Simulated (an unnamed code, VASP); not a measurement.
# One calculation of Ca3As, two programs

```
Ca As
1.0
     6.86374    0.00000    0.00000
    -3.43187    5.94417    0.00000
     0.00000    0.00000    5.62588
Ca As
6 2
Direct
  0.82917 0.65833 0.25000
  0.17083 0.82917 0.75000
  0.34167 0.17083 0.25000
  0.17083 0.34167 0.75000
  0.82917 0.17083 0.25000
  0.65833 0.82917 0.75000
  0.33333 0.66667 0.25000
  0.66667 0.33333 0.75000
```

Alike in both runs: functional PBE; k mesh 3 × 3 × 4; occupations gaussian, width 0.1 eV; no spin polarisation.

The unnamed code relaxed the structure, and its values are those at the end. VASP's run is a single point on that final structure, the one shown.

```csv
,VASP,unnamed code
version,VASP 6.6.1,unnamed code
potentials or method,"VASP PAW PBE potentials, release 64 (Ca_sv, As)","scalar-relativistic, plane waves, PAW"
plane-wave cutoff (eV),520,420
valence electrons in the cell,70,90
```

|  | VASP | unnamed code | unnamed code less VASP |
| --- | --- | --- | --- |
| gap on the k mesh at the Fermi level (eV) | none | none | - |
| pressure (GPa) | 0.1 | 0.1 | -0.06 |

A gap of «none» marks a metal or a gap that the smearing closes. VASP's potentials hold 70 valence electrons a cell and the unnamed code's 90, so a difference there can come from the potentials and not from the codes.

Run times:

|  | unnamed code | VASP |
| --- | --- | --- |
| wall time | 19 s | not given |
| run on | 1 thread | 1 core |
| processor | Intel Xeon 6975P-C (Granite Rapids) | AMD EPYC 9755 |
| launch command | `dft run input.yaml --threads 1 --pin off --max-ram 2560MiB --backend cpu --events-out ev --progress --plain --runs-dir out` | `mpirun -np 1 vasp_std > vasp.out` |

Each run was timed once on a host shared with other jobs, which can slow it. The unnamed code's time covers its whole relaxation, of 5 steps. The unnamed code was a development build.
